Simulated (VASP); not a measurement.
# BaLiF3 (P4/mmm) in VASP: further runs

BaLiF3 is run at these levels: LDA; tasks: single point.

Everything below comes from runs of VASP 6.6.1. Logs are shortened: lines on timing, memory, paths and dates and some standing lists are left out, and cuts for length are marked.

### Step 1. The cell of the first run

It takes space group P4/mmm (No. 123, tetragonal). Conventional cell: a = 3.989 Å, b = 3.989 Å, c = 3.929 Å, α = 90.00°, β = 90.00°, γ = 90.00°. Ba (site symmetry 4/mmm) has 12 F at 2.80 to 2.82 Å and 8 Li at 3.44 Å within 3.7 Å. Li (site symmetry 4/mmm) has 6 F at 1.96 to 1.99 Å within 2.6 Å. Within 2.6 Å of F (site symmetry mmm) lie 2 Li at 1.99 Å. F (site symmetry 4/mmm) has 2 Li at 1.96 Å within 2.6 Å.

### Step 2. Single point, LDA (strain +0.000 along x and y, -0.015 along z)

File INCAR:

```
ALGO     = Normal         # electronic algorithm
EDIFF    = 1E-6           # SCF threshold, eV
ENCUT    = 1350           # plane-wave cutoff, eV
GGA      = CA             # functional
GGA_COMPAT= F            
ISIF     = 2              # what is computed and relaxed
ISMEAR   = 0              # smearing method
LASPH    = T              # aspherical terms in the spheres
LCHARG   = F              # write CHGCAR
LREAL    = F              # projectors in reciprocal space
LWAVE    = F              # write WAVECAR
NBANDS   = 25             # bands
NELM     = 120            # most SCF steps
PREC     = Accurate       # precision mode
SIGMA    = 0.05           # smearing width, eV
```

File KPOINTS:

```
k-points
0
Gamma
  6 6 6
```

File POSCAR:

```
BaLiF3
1.0
    3.9885816400      0.0000000000      0.0000000000
    0.0000000000      3.9885816400      0.0000000000
    0.0000000000      0.0000000000      3.9287529154
Ba Li F
1 1 3
Direct
    0.0000000000      0.0000000000      0.0000000000
    0.5000000000      0.5000000000      0.5000000000
    0.0000000000      0.5000000000      0.5000000000
    0.5000000000      0.5000000000      0.0000000000
    0.5000000000      0.0000000000      0.5000000000
```

Potentials or basis: VASP PAW LDA potentials, release 64 (Ba_sv, Li_sv, F_h).

The run is started by

```console
$ cat potpaw_LDA.64/Ba_sv/POTCAR potpaw_LDA.64/Li_sv/POTCAR potpaw_LDA.64/F_h/POTCAR > POTCAR
$ mpirun -np 1 vasp_std > vasp.out
```

OUTCAR:

```text
EDIFF = 1E-6
   ENCUT = 1350
   GGA = CA
   ISIF = 2
   ISMEAR = 0
   LASPH = T
   LREAL = F
   NELM = 120
   PREC = Accurate

 ion  position               nearest neighbor table
   1  0.000  0.000  0.000-   3 2.80   5 2.80   3 2.80   5 2.80   3 2.80   3 2.80   5 2.80   5 2.80
                             4 2.82   4 2.82   4 2.82   4 2.82   2 3.44   2 3.44   2 3.44   2 3.44
   2  0.500  0.500  0.500-   4 1.96   4 1.96   5 1.99   3 1.99   5 1.99   3 1.99   1 3.44   1 3.44
                             1 3.44   1 3.44   1 3.44   1 3.44   1 3.44   1 3.44
   3  0.000  0.500  0.500-   2 1.99   2 1.99   1 2.80   1 2.80   1 2.80   1 2.80
   4  0.500  0.500  0.000-   2 1.96   2 1.96   1 2.82   1 2.82   1 2.82   1 2.82
   5  0.500  0.000  0.500-   2 1.99   2 1.99   1 2.80   1 2.80   1 2.80   1 2.80

  LATTYP: Found a simple tetragonal cell.
 ALAT       =     3.9885816400
 C/A-ratio  =     0.9850000000

  Lattice vectors:

 A1 = (   3.9885816400,   0.0000000000,   0.0000000000)
 A2 = (   0.0000000000,   3.9885816400,   0.0000000000)
 A3 = (   0.0000000000,   0.0000000000,   3.9287529154)

Analysis of symmetry for initial positions (statically):
=====================================================================
 Subroutine PRICEL returns:
 Original cell was already a primitive cell.

 Routine SETGRP: Setting up the symmetry group for a
 simple tetragonal supercell.

 Subroutine GETGRP returns: Found 16 space group operations
 (whereof 16 operations were pure point group operations)
 out of a pool of 16 trial point group operations.

The static configuration has the point symmetry D_4h.

Analysis of symmetry for dynamics (positions and initial velocities):
=====================================================================
 Subroutine PRICEL returns:
 Original cell was already a primitive cell.

 Routine SETGRP: Setting up the symmetry group for a
 simple tetragonal supercell.

 Subroutine GETGRP returns: Found 16 space group operations
 (whereof 16 operations were pure point group operations)
 out of a pool of 16 trial point group operations.

The dynamic configuration has the point symmetry D_4h.

 Subroutine INISYM returns: Found 16 space group operations
 (whereof 16 operations are pure point group operations),
 and found     1 'primitive' translations

----------------------------------------------------------------------------------------

                                     Primitive cell

  volume of cell :      62.5017

  direct lattice vectors                    reciprocal lattice vectors
     3.988581640  0.000000000  0.000000000     0.250715691  0.000000000  0.000000000
     0.000000000  3.988581640  0.000000000     0.000000000  0.250715691  0.000000000
     0.000000000  0.000000000  3.928752915     0.000000000  0.000000000  0.254533696

  length of vectors
     3.988581640  3.988581640  3.928752915     0.250715691  0.250715691  0.254533696

  position of ions in fractional coordinates (direct lattice)
     0.000000000  0.000000000  0.000000000
     0.500000000  0.500000000  0.500000000
     0.000000000  0.500000000  0.500000000
     0.500000000  0.500000000  0.000000000
     0.500000000  0.000000000  0.500000000

  ion indices of the primitive-cell ions
   primitive index   ion index
                 1           1
                 2           2
                 3           3
                 4           4
                 5           5

----------------------------------------------------------------------------------------

 KPOINTS: k-points

Automatic generation of k-mesh.
 Grid dimensions read from file:
 generate k-points for:    6    6    6

 Generating k-lattice:

  Cartesian coordinates                     Fractional coordinates (reciprocal lattice)
     0.041785948  0.000000000  0.000000000     0.166666667  0.000000000  0.000000000
     0.000000000  0.041785948  0.000000000     0.000000000  0.166666667  0.000000000
     0.000000000  0.000000000  0.042422283     0.000000000  0.000000000  0.166666667

  Length of vectors
     0.041785948  0.041785948  0.042422283

  Shift w.r.t. Gamma in fractional coordinates (k-lattice)
     0.000000000  0.000000000  0.000000000

 Subroutine IBZKPT returns following result:
 ===========================================

 Found     40 irreducible k-points:

 Following reciprocal coordinates:
            Coordinates               Weight
  0.000000  0.000000  0.000000      1.000000
  0.166667  0.000000  0.000000      4.000000
  0.333333  0.000000  0.000000      4.000000
  0.500000  0.000000  0.000000      2.000000
  0.166667  0.166667  0.000000      4.000000
  0.333333  0.166667  0.000000      8.000000
[... 16 lines left out ...]
  0.333333  0.000000  0.333333      8.000000
  0.500000  0.000000  0.333333      4.000000
 [... further k-points ...]
   k-points           NKPTS =     40   k-points in BZ     NKDIM =     40   number of bands    NBANDS=     25
   number of dos      NEDOS =    301   number of ions     NIONS =      5
   total plane-waves  NPLWV = 110592
   dimension x,y,z NGX =    48 NGY =   48 NGZ =   48
   dimension x,y,z NGXF=    96 NGYF=   96 NGZF=   96
   ions per type =               1   1   3
   NGX,Y,Z   is equivalent  to a cutoff of  20.01, 20.01, 20.31 a.u.
   NGXF,Y,Z  is equivalent  to a cutoff of  40.01, 40.01, 40.62 a.u.
 SYSTEM =  unknown system
   PREC   = accura    normal or accurate (medium, high low for compatibility)
   ISTART =      0    job   : 0-new  1-cont  2-samecut
   ICHARG =      2    charge: 1-file 2-atom 10-const
   ISPIN  =      1    spin polarized calculation?
   LNONCOLLINEAR =      F non collinear calculations
   LSORBIT =      F    spin-orbit coupling
   LASPH  =      T    aspherical Exc in radial PAW
   ENCUT  = 1350.0 eV  99.22 Ry    9.96 a.u.  11.95 11.95 11.77*2*pi/ulx,y,z
   NELM   =    120;   NELMIN=  2; NELMDL= -5     # of ELM steps
   EDIFF  = 0.1E-05   stopping-criterion for ELM
   LREAL  =      F    real-space projection
   EDIFFG = 0.1E-04   stopping-criterion for IOM
   NSW    =      0    number of steps for IOM
   IBRION =     -1    ionic relax: 0-MD 1-quasi-New 2-CG
   NFREE  =      0    steps in history (QN), initial steepest desc. (CG)
   ISIF   =      2    stress and relaxation
   ISYM   =      2    0-nonsym 1-usesym 2-fastsym
   POTIM  = 0.5000    time-step for ionic-motion
   TEBEG  =    0.0;   TEEND  =   0.0 temperature during run
   PSTRESS=    0.0 pullay stress
   NELECT =      34.0000    total number of electrons
   NUPDOWN=      -1.0000    fix difference up-down
   EMIN   =  10.00;   EMAX   =-10.00  energy-range for DOS
   EFERMI =   0.00;   METHOD = LEGACY
   ISMEAR =     0;   SIGMA  =   0.05  broadening in eV -4-tet -1-fermi 0-gaus
   EFERMI_NEDOS =   21; number of points for ismear=-14 and -15
   IALGO  =     38    algorithm
   IMIX   =      4    mixing-type and parameters
     AMIX     =   0.40;   BMIX     =  1.00
     AMIX_MAG =   1.60;   BMIX_MAG =  1.00
  volume/ion in A,a.u.               =      12.50        84.36
  Fermi-wavevector in a.u.,A,eV,Ry     =   1.336402  2.525434 24.299615  1.785971
  Thomas-Fermi vector in A             =   2.465032
   LORBIT       =      0    0 simple, 1 ext, 2 COOP (PROOUT), +10 PAW based schemes
   GGA     = CA    functional components
   LHFCALC =     F    Hartree Fock is set to
   AEXX    =    0.0000 exact exchange contribution
   IVDW    =     0    specifies the selected vdW correction
   LEPSILON=     F    determine dielectric tensor
   LRPA    =     F    only Hartree local field effects (RPA)
 non-spin polarized calculation
 Gauss-broadening in eV      SIGMA  =   0.05
  energy-cutoff  :     1350.00
  volume of cell :       62.50
 maximum number of plane-waves:      7068
 NGX is ok and might be reduce to    48

 number of electron      33.9999993 magnetization

 Free energy of the ion-electron system (eV)
  ---------------------------------------------------
  ext. energy  EPLUGINS =         0.00000000
  ---------------------------------------------------
  free energy    TOTEN  =       -29.27024421 eV

  energy without entropy =      -29.27024421  energy(sigma->0) =      -29.27024421

 E-fermi :   0.0207     XC(G=0): -10.8082

 val. band max:       -0.3427573360   @ k =   0.0000   0.0000   0.0000
 cond. band min:       6.0771505366   @ k =   0.0000   0.0000   0.0000
 fundamental gap:      6.4199078726
 Fermi energy:         0.0207213994

 k-point     1 :       0.0000    0.0000    0.0000
  band No.  band energies     occupation
      1     -39.9354      2.00000
      2     -23.7126      2.00000
      3     -19.5864      2.00000
      4     -19.2176      2.00000
      5     -19.1588      2.00000
      6      -8.7478      2.00000
[... 17 lines left out ...]
     24      16.2261      0.00000
     25      16.2289      0.00000

 k-point     2 :       0.1667    0.0000    0.0000
  band No.  band energies     occupation
      1     -39.9350      2.00000
      2     -23.6729      2.00000
      3     -19.6150      2.00000
      4     -19.2638      2.00000
      5     -19.1635      2.00000
      6      -8.7224      2.00000
[... 17 lines left out ...]
     24      15.5046      0.00000
     25      16.4172      0.00000

 k-point     3 :       0.3333    0.0000    0.0000
  band No.  band energies     occupation
      1     -39.9341      2.00000
      2     -23.5897      2.00000
      3     -19.6956      2.00000
      4     -19.3484      2.00000
      5     -19.1599      2.00000
      6      -8.6730      2.00000
[... 552 lines left out ...]
 k-point    23 :       0.3333    0.0000    0.3333
  band No.  band energies     occupation
      1     -39.9326      2.00000
      2     -23.4809      2.00000
      3     -19.6441      2.00000
      4     -19.4239      2.00000
      5     -19.2900      2.00000
      6      -8.9467      2.00000
[... 17 lines left out ...]
     24      14.1278      0.00000
     25      14.9380      0.00000

 k-point    24 :       0.5000    0.0000    0.3333
  band No.  band energies     occupation
      1     -39.9322      2.00000
      2     -23.4476      2.00000
      3     -19.6054      2.00000
      4     -19.4903      2.00000
      5     -19.3106      2.00000
      6      -8.9254      2.00000
[... 17 lines left out ...]
     24      13.0623      0.00000
     25      15.0286      0.00000

 [... further k-points ...]

------------------------ aborting loop because EDIFF is reached ----------------------------------------

  FORCE on cell =-STRESS in cart. coord.  units (eV):
  Direction    XX          YY          ZZ          XY          YZ          ZX
  --------------------------------------------------------------------------------------
  -------------------------------------------------------------------------------------
  Total       -1.8310609     -1.8310609     -1.2748592      0.0000000     -0.0000000      0.0000000
  in kB      -46.9376858    -46.9376858    -32.6799299      0.0000000     -0.0000000      0.0000000
  external PRESSURE =     -42.1851005 kB  Pullay stress =       0.0000000 kB

 VOLUME and BASIS-vectors are now :
 -----------------------------------------------------------------------------
  energy-cutoff  :     1350.00
  volume of cell :       62.50
      direct lattice vectors                 reciprocal lattice vectors
     3.988581640  0.000000000  0.000000000     0.250715691  0.000000000  0.000000000
     0.000000000  3.988581640  0.000000000     0.000000000  0.250715691  0.000000000
     0.000000000  0.000000000  3.928752915     0.000000000  0.000000000  0.254533696

 POSITION                                       TOTAL-FORCE (eV/Angst)
 -----------------------------------------------------------------------------------
      0.00000      0.00000      0.00000         0.000000      0.000000      0.000000
      1.99429      1.99429      1.96438         0.000000      0.000000      0.000000
      0.00000      1.99429      1.96438         0.000000      0.000000      0.000000
      1.99429      1.99429      0.00000         0.000000      0.000000      0.000000
      1.99429      0.00000      1.96438         0.000000      0.000000      0.000000
 -----------------------------------------------------------------------------------
    total drift:                                0.000000      0.000000     -0.000000

  FREE ENERGIE OF THE ION-ELECTRON SYSTEM (eV)
  ---------------------------------------------------
  free  energy   TOTEN  =       -29.2702442132 eV

  energy  without entropy=      -29.2702442132  energy(sigma->0) =      -29.27024421
```

It took 87 s on 1 thread of Intel Xeon 6975P-C (Granite Rapids), shared host; peak memory 0.43 GiB.

Results:

| Quantity | Value |
| --- | --- |
| Free energy | -29.2702 eV |
| Pressure | -4.2 GPa |
| Band gap on the k mesh | 6.42 eV |

Stress tensor (GPa, compression positive):
```
-4.69  0.00  0.00
 0.00 -4.69  0.00
 0.00  0.00 -3.27
```

Caveat: the cell differs from its parent crystal (strain +0.000 along x and y, -0.015 along z); the cell stands under tension; spin-orbit coupling is left out, which moves the levels of the heavy elements. A k mesh can miss the band edges.

### Step 3. Single point, LDA (strain -0.015 along x and y, +0.015 along z)

File INCAR:

```
SYSTEM = BaLiF3
ALGO = Normal
EDIFF = 1E-6
ENCUT = 1350
GGA = CA
GGA_COMPAT = .False.
ISIF = 2
ISMEAR = 0
LASPH = .True.
LCHARG = .True.
LELF = .True.
LREAL = .False.
LVHAR = .True.
LWAVE = .False.
NBANDS = 25
NELM = 120
PREC = Accurate
SIGMA = 0.05
```

File KPOINTS:

```
k-points
0
Gamma
  6 6 6
  0 0 0
```

Edit POSCAR of step 2 so:

```diff
@@ -2,5 +2,5 @@
 1.0
-    3.9885816400      0.0000000000      0.0000000000
-    0.0000000000      3.9885816400      0.0000000000
-    0.0000000000      0.0000000000      3.9287529154
+    3.9287529154      0.0000000000      0.0000000000
+    0.0000000000      3.9287529154      0.0000000000
+    0.0000000000      0.0000000000      4.0484103646
 Ba Li F
```

Potentials or basis: VASP PAW LDA potentials, release 64 (Ba_sv, Li_sv, F_h).

The run is started by

```console
$ cat potpaw_LDA.64/Ba_sv/POTCAR potpaw_LDA.64/Li_sv/POTCAR potpaw_LDA.64/F_h/POTCAR > POTCAR
$ mpirun -np 1 vasp_std > vasp.out
```

Run time: 9.2 min. Hardware: 1 thread of AMD EPYC, shared host; peak memory 0.42 GiB.

It converged, with:

| Property | Result |
| --- | --- |
| Free energy | -29.2629 eV |
| Pressure | -4.2 GPa |
| Band gap on the k mesh | 6.34 eV |

Stress tensor (GPa, compression positive):
```
-3.31  0.00  0.00
 0.00 -3.31  0.00
 0.00  0.00 -5.89
```

Levels at points of the mesh, in eV from the valence-band top:
| k point | band 13 | band 14 | band 15 | band 16 | band 17 | band 18 | band 19 | band 20 | band 21 | band 22 |
| --- | --- | --- | --- | --- | --- | --- | --- | --- | --- | --- |
| (0.00, 0.00, 0.00) | -0.89 | -0.83 | -0.01 | 0.00 | 0.00 | 6.34 | 6.65 | 8.01 | 9.79 | 9.79 |
| (0.50, 0.00, 0.00) | -1.09 | -0.77 | -0.76 | -0.61 | -0.49 | 8.09 | 8.64 | 10.28 | 10.64 | 10.94 |
| (0.50, 0.50, 0.00) | -1.43 | -0.65 | -0.65 | -0.16 | -0.07 | 8.84 | 9.40 | 10.66 | 10.66 | 12.62 |
| (0.00, 0.00, 0.50) | -1.17 | -0.85 | -0.85 | -0.41 | -0.41 | 7.75 | 8.44 | 10.38 | 10.81 | 10.81 |
| (0.50, 0.00, 0.50) | -1.33 | -0.62 | -0.60 | -0.28 | -0.27 | 8.83 | 9.02 | 10.88 | 10.94 | 12.45 |
| (0.50, 0.50, 0.50) | -0.29 | -0.22 | -0.22 | -0.15 | -0.03 | 7.95 | 7.96 | 7.96 | 11.89 | 12.23 |

Caveat: the cell differs from its parent crystal (strain -0.015 along x and y, +0.015 along z); the cell stands under tension; spin-orbit coupling is left out, which moves the levels of the heavy elements.

### Step 4. Single point, LDA (strain +0.000 along x and y, -0.030 along z)

File INCAR:

```
PREC = Accurate
ENCUT = 1350
EDIFF = 1E-6
ISMEAR = 0
SIGMA = 0.05
LREAL = F
LASPH = T
NELM = 120
ALGO = Normal
ISIF = 2
LWAVE = F
LCHARG = F
NBANDS = 25
GGA_COMPAT = F
```

File KPOINTS:

```
Automatic mesh
0
Gamma
  6 6 6
```

Edit POSCAR of step 3 so:

```diff
@@ -2,5 +2,5 @@
 1.0
-    3.9287529154      0.0000000000      0.0000000000
-    0.0000000000      3.9287529154      0.0000000000
-    0.0000000000      0.0000000000      4.0484103646
+    3.9885816400      0.0000000000      0.0000000000
+    0.0000000000      3.9885816400      0.0000000000
+    0.0000000000      0.0000000000      3.8689241908
 Ba Li F
```

The run is started by

```console
$ cat potpaw_LDA.64/Ba_sv/POTCAR potpaw_LDA.64/Li_sv/POTCAR potpaw_LDA.64/F_h/POTCAR > POTCAR
$ mpirun -np 1 vasp_std > vasp.out
```

Run time: 2.7 min. Hardware: 1 thread of Intel Xeon Platinum 8259CL at 2.50GHz (Skylake/Cascade Lake), shared host; peak memory 0.43 GiB.

Results (log left out):

- Free energy: -29.2811 eV
- Pressure: -2.9 GPa
- Band gap on the k mesh: 6.35 eV

Stress tensor (GPa, compression positive):
```
-3.87  0.00  0.00
 0.00 -3.87  0.00
 0.00  0.00 -0.90
```

Levels at points of the mesh, in eV from the valence-band top:
| k point | band 15 | band 16 | band 17 | band 18 | band 19 | band 20 |
| --- | --- | --- | --- | --- | --- | --- |
| (0.00, 0.00, 0.00) | -0.02 | 0.00 | 0.00 | 6.35 | 6.67 | 8.15 |
| (0.50, 0.00, 0.00) | -0.83 | -0.55 | -0.42 | 7.89 | 8.60 | 10.43 |
| (0.50, 0.50, 0.00) | -0.61 | -0.36 | -0.32 | 8.92 | 8.94 | 11.10 |
| (0.00, 0.00, 0.50) | -0.77 | -0.62 | -0.62 | 8.31 | 8.76 | 10.32 |
| (0.50, 0.00, 0.50) | -0.63 | -0.22 | -0.16 | 8.91 | 9.36 | 10.82 |
| (0.50, 0.50, 0.50) | -0.18 | -0.11 | -0.11 | 8.00 | 8.00 | 8.03 |

Caveat: the cell differs from its parent crystal (strain +0.000 along x and y, -0.030 along z); spin-orbit coupling is left out, which moves the levels of the heavy elements.

### Step 5. The runs side by side

| cell | gap on the mesh (eV) | pressure (GPa) |
| --- | --- | --- |
| a = 3.989, b = 3.989, c = 3.929 Å, 5 atoms | 6.42 | -4.2 |
| a = 3.929, b = 3.929, c = 4.048 Å, 5 atoms | 6.34 | -4.2 |
| a = 3.989, b = 3.989, c = 3.869 Å, 5 atoms | 6.35 | -2.9 |

Alike in all rows: task single point; level LDA; potentials or basis VASP PAW LDA potentials, release 64 (Ba_sv, Li_sv, F_h); no spin polarisation; k mesh 6 × 6 × 6; cutoff (eV) 1350; smearing gaussian 0.05 eV.

Caveats: spin-orbit coupling is left out, which moves the levels of the heavy elements; the cell stands under tension (at least some runs).

Absolute energies hang on the potentials; compare differences alone.
